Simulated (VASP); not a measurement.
# LiTa (Pm-3m) in VASP: a series of runs, part 2 of 2

VASP 6.6.1.

## (4) Single point, PBE

This run uses another cell than the first one, of 15.07 Å³/atom.

INCAR reads:

```
ALGO = Normal
EDIFF = 1E-6
ENCUT = 520
GGA = PE
ISIF = 2
ISMEAR = -1
LASPH = True
LCHARG = True
LELF = True
LREAL = False
LVHAR = True
LWAVE = False
NBANDS = 14
NELM = 100
PREC = Accurate
SIGMA = 0.1
```

KPOINTS reads:

```
k-points
0
Gamma
  12 12 12
```

POSCAR reads:

```
LiTa
1.0
    3.1118217840      0.0000000000      0.0000000000
    0.0000000000      3.1118217840      0.0000000000
    0.0000000000      0.0000000000      3.1118217840
Ta Li
1 1
Direct
    0.0000000000      0.0000000000      0.0000000000
    0.5000000000      0.5000000000      0.5000000000
```

On the command line:

```sh
cat potpaw_PBE.64/Ta_pv/POTCAR potpaw_PBE.64/Li_sv/POTCAR > POTCAR
mpirun -np 1 vasp_std > vasp.out
```

Run time: 24 s. Hardware: 1 thread of Oxide Virtual Turin-like, shared host; peak memory 0.13 GiB.

The run converged. Its results:

* Free energy: -12.3942 eV
* Band gap on the k mesh: zero (bands 7 and 8 overlap by 1.49 eV)

Levels at points of the mesh, in eV from the Fermi level:
```
           k point  band 4  band 5  band 6  band 7  band 8  band 9  band 10  band 11
(0.00, 0.00, 0.00)  -34.32   -6.59   -1.98   -1.98    3.52    3.52     3.52     7.46
(0.50, 0.00, 0.00)  -34.29   -4.75   -1.22   -0.70    0.85    0.85     3.80     5.57
(0.50, 0.50, 0.00)  -34.26   -2.66   -1.79    0.71    0.71    1.65     1.65     5.24
(0.50, 0.50, 0.50)  -34.59   -2.67   -2.67   -2.67    5.40    5.40     6.09     6.09
```

Caveat: the cutoff is under 1.25 times the usual one of these potentials, so pressure, stress and relaxed cells hold a basis-set (Pulay) error; spin-orbit coupling is left out, which moves the levels of the heavy elements.

## (5) Relaxation of volume and atoms at fixed shape, PBE

INCAR reads:

```
SYSTEM = LiTa
  PREC = Accurate
  ENCUT = 600
  EDIFF = 1E-7
  ISMEAR = -1
  SIGMA = 0.1
  LREAL = .FALSE.
  LASPH = .TRUE.
  NELM = 60
  ALGO = Normal
  ISIF = 8
  LWAVE = .FALSE.
  LCHARG = .FALSE.
  GGA = PE
  IBRION = 2
  NSW = 80
  EDIFFG = -0.02
```

KPOINTS reads:

```
Automatic mesh
0
G
  12 12 12
  0 0 0
```

POSCAR reads:

```
LiTa
1.0
    3.4050000000      0.0000000000      0.0000000000
    0.0000000000      3.4050000000      0.0000000000
    0.0000000000      0.0000000000      3.4050000000
Ta Li
1 1
Direct
    0.0000000000      0.0000000000      0.0000000000
    0.5000000000      0.5000000000      0.5000000000
```

Potentials or basis: VASP PAW PBE potentials, release 64 (Ta_pv, Li_sv).

On the command line:

```sh
cat potpaw_PBE.64/Ta_pv/POTCAR potpaw_PBE.64/Li_sv/POTCAR > POTCAR
mpirun -np 1 vasp_std > vasp.out
```

OUTCAR:

```text
SYSTEM = LiTa
   PREC = Accurate
   ENCUT = 600
   EDIFF = 1E-7
   ISMEAR = -1
   LREAL = .FALSE.
   LASPH = .TRUE.
   NELM = 60
   ISIF = 8
   GGA = PE
   IBRION = 2
   NSW = 80
   EDIFFG = -0.02

 ion  position               nearest neighbor table
   1  0.000  0.000  0.000-   2 2.95   2 2.95   2 2.95   2 2.95   2 2.95   2 2.95   2 2.95   2 2.95

   2  0.500  0.500  0.500-   1 2.95   1 2.95   1 2.95   1 2.95   1 2.95   1 2.95   1 2.95   1 2.95

  LATTYP: Found a simple cubic cell.
 ALAT       =     3.4050000000

  Lattice vectors:

 A1 = (   3.4050000000,   0.0000000000,   0.0000000000)
 A2 = (   0.0000000000,   3.4050000000,   0.0000000000)
 A3 = (   0.0000000000,   0.0000000000,   3.4050000000)

Analysis of symmetry for initial positions (statically):
=====================================================================
 Subroutine PRICEL returns:
 Original cell was already a primitive cell.

 Routine SETGRP: Setting up the symmetry group for a
[... 185 lines left out ...]
      6       1.2526      2.00000
      7       1.2526      2.00000
      8       5.0337      0.00000
      9       5.0337      0.00000
     10       5.0337      0.00000
     11       8.9456      0.00000
[... 393 lines left out ...]
--------------------------------------- Ionic step        3  -------------------------------------------

 number of electron      13.9999997 magnetization

 Free energy of the ion-electron system (eV)
  ---------------------------------------------------
  ext. energy  EPLUGINS =         0.00000000
  ---------------------------------------------------
  free energy    TOTEN  =       -12.40618164 eV

  energy without entropy =      -12.36757205  energy(sigma->0) =      -12.38687684

 E-fermi :   4.3128     XC(G=0): -11.0913

 val. band max:        4.3029540273   @ k =   0.4167   0.1667   0.1667
 cond. band min:       4.3143394413   @ k =   0.4167   0.4167   0.0833
 fundamental gap:      0.0113854140
 Fermi energy:         4.3127880479

 k-point     1 :       0.0000    0.0000    0.0000
  band No.  band energies     occupation
      1     -40.1813      2.00000
      2     -29.9986      2.00000
      3     -29.9986      2.00000
      4     -29.9986      2.00000
      5      -2.2955      2.00000
      6       2.3293      2.00000
      7       2.3293      2.00000
      8       7.8488      0.00000
      9       7.8488      0.00000
     10       7.8488      0.00000
     11      11.7847      0.00000
[... 351 lines left out ...]
  FREE ENERGIE OF THE ION-ELECTRON SYSTEM (eV)
  ---------------------------------------------------
  free  energy   TOTEN  =       -12.4061816424 eV

  energy  without entropy=      -12.3675720452  energy(sigma->0) =      -12.38687684

 reached required accuracy - stopping structural energy minimisation
```

CONTCAR:

```text
LiTa
   1.00000000000000
     3.1089245335881577    0.0000000000000000    0.0000000000000000
     0.0000000000000000    3.1089245335881577    0.0000000000000000
     0.0000000000000000    0.0000000000000000    3.1089245335881577
  Ta              Li
     1     1
Direct
     0.0000000000000000    0.0000000000000000    0.0000000000000000
     0.5000000000000000    0.5000000000000000    0.5000000000000000

  0.00000000E+00  0.00000000E+00  0.00000000E+00
  0.00000000E+00  0.00000000E+00  0.00000000E+00
```

Run time: 90 s. Hardware: 1 thread of Oxide Virtual Turin-like, shared host; peak memory 0.17 GiB.

Results:

| Quantity | Value |
| --- | --- |
| Free energy | -12.4062 eV |
| Relaxed volume | 15.02 Å³/atom |
| Relaxed cell | a = 3.109 Å, b = 3.109 Å, c = 3.109 Å, α = 90.00°, β = 90.00°, γ = 90.00° |
| Space group after relaxing (to 0.1 Å) | Pm-3m (No. 221) |
| Energy gained by relaxing | 303.3 meV/atom |
| Ionic steps | 3 |
| Pressure after relaxing | 0.1 GPa |
| Band gap on the k mesh | zero (bands 7 and 8 overlap by 1.50 eV) |

Step by step:
```tsv
step	energy change (eV)	largest force (eV/Å)	pressure (GPa)	volume (Å³)
1	0.0000	0.0000	-16.35	39.48
2	-0.5943	0.0000	3.94	29.05
3	-0.6066	0.0000	0.11	30.05
```

Final structure:
```cif
data_structure
_symmetry_space_group_name_H-M 'P 1'
_symmetry_Int_Tables_number 1
_cell_length_a 3.1089
_cell_length_b 3.1089
_cell_length_c 3.1089
_cell_angle_alpha 90.000
_cell_angle_beta 90.000
_cell_angle_gamma 90.000
_cell_volume 30.05
loop_
_atom_site_label
_atom_site_type_symbol
_atom_site_fract_x
_atom_site_fract_y
_atom_site_fract_z
_atom_site_occupancy
Ta1 Ta 0.00000 0.00000 0.00000 1
Li1 Li 0.50000 0.50000 0.50000 1
```

Caveat: the cutoff is under 1.25 times the usual one of these potentials, so pressure, stress and relaxed cells hold a basis-set (Pulay) error; the volume moved by over 15 % at a fixed basis, so the end points are rough; spin-orbit coupling is left out, which moves the levels of the heavy elements.
